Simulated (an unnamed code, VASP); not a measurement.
## Cs: VASP beside the unnamed code

The input INCAR:

```
PREC     = Accurate       # precision mode
ENCUT    = 500            # plane-wave cutoff, eV
EDIFF    = 1E-6           # SCF threshold, eV
ISMEAR   = 0              # smearing method
SIGMA    = 0.1            # smearing width, eV
LREAL    = F              # projectors in reciprocal space
LASPH    = T              # aspherical terms in the spheres
NELM     = 120            # most SCF steps
ALGO     = Normal         # electronic algorithm
ISIF     = 2              # what is computed and relaxed
LWAVE    = F              # write WAVECAR
LCHARG   = F              # write CHGCAR
GGA      = PE             # functional
NBANDS   = 26             # bands
GGA_COMPAT= F
```

Contents of KPOINTS:

```
regular mesh
0
Gamma
  6 6 1
```

Contents of POSCAR:

```
Cs
1.0
    5.5659085693      0.0000000000      0.0000000000
   -2.7829542847      4.8202182162      0.0000000000
    0.0000000000      0.0000000000     18.5215751700
Cs
4
Direct
    0.0000000000      0.0000000000      0.0000000000
    0.3333333300      0.6666666700      0.2500000000
    0.0000000000      0.0000000000      0.5000000000
    0.6666666700      0.3333333300      0.7500000000
```

Input for the unnamed code:

```yaml
crystal:
  lattice:
    - [5.5659085693, 0.0, 0.0]
    - [-2.7829542847, 4.8202182162, 0.0]
    - [0.0, 0.0, 18.52157517]
  atoms:
    - { symbol: Cs, position: [0.0, 0.0, 0.0] }
    - { symbol: Cs, position: [0.33333333, 0.66666667, 0.25] }
    - { symbol: Cs, position: [0.0, 0.0, 0.5] }
    - { symbol: Cs, position: [0.66666667, 0.33333333, 0.75] }
basis:
  ecutwfc: 420
kpoints:
  mp_grid: { grid: [6, 6, 1] }
hamiltonian:
  xc: pbe
scf:
  occupations: { method: gaussian, width: 0.1 }
output:
  forces: true
  stress: true
  eigenvalues: true
```

Alike in both runs: task single point; functional PBE; k mesh 6 × 6 × 1; occupations gaussian, width 0.1 eV; no spin polarisation.

|  | VASP | unnamed code |
| --- | --- | --- |
| version | VASP 6.6.1 | unnamed code |
| potentials or method | VASP PAW PBE potentials, release 64 (Cs_sv) | scalar-relativistic, plane waves, PAW |
| plane-wave cutoff (eV) | 500 | 420 |
| valence electrons in the cell | 36 | 36 |

```tsv
	VASP	unnamed code	unnamed code less VASP
gap on the k mesh at the Fermi level (eV)	none	none	-
pressure (GPa)	-0.1	-0.1	+0.01
traceless stress, the component that is largest in VASP (GPa)	-0.12	-0.12	0.000
```

A gap of «none» marks a metal or a gap that the smearing closes.

Neither program's run includes spin-orbit coupling.

Cost of the runs:

|  | VASP | unnamed code |
| --- | --- | --- |
| wall time | not given | 3 s |
| run on | 1 core | 4 threads |
| processor | Intel Xeon Platinum 8259CL (Skylake/Cascade Lake) | AMD EPYC (Zen 3) |
| launch command | `mpirun -np 1 vasp_std > vasp.out` | `dft run input.yaml --threads 4 --pin off --max-ram 8192MiB --backend cpu --events-out ev --progress --plain --runs-dir out` |

Each run was timed once on a shared host, so it is rough. A run may also have computed things that aren't shown. The unnamed code was a development build. These times show the scale of the cost.
